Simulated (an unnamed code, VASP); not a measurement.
**Zr in VASP and in the unnamed code**

```
Zr
1.0
     0.00000    2.16480    2.34520
     2.16480    0.00000    2.34520
     2.16480    2.16480    0.00000
Zr
1
Direct
  0.00000 0.00000 0.00000
```

Change from the starting cell: strain -0.040 along x and y, +0.040 along z, atoms carried along.

Alike in both runs: task single point; functional PBEsol; k mesh 18 × 18 × 18; occupations gaussian, width 0.15 eV; no spin polarisation.

```csv
,VASP,unnamed code
version,VASP 6.6.1,unnamed code
potentials or method,"VASP PAW PBE potentials, release 64 (Zr_sv)","scalar-relativistic, plane waves, PAW"
plane-wave cutoff (eV),520,420
valence electrons in the cell,12,12
```

|  | VASP | unnamed code | unnamed code less VASP |
| --- | --- | --- | --- |
| gap on the k mesh at the Fermi level (eV) | none | none | - |
| pressure (GPa) | 1.1 | 1.0 | -0.07 |
| traceless stress, the component that is largest in VASP (GPa) | -1.63 | -1.62 | +0.011 |

VASP's potentials were made for PBE, not for PBEsol. A gap of «none» marks a metal or a gap that the smearing closes.
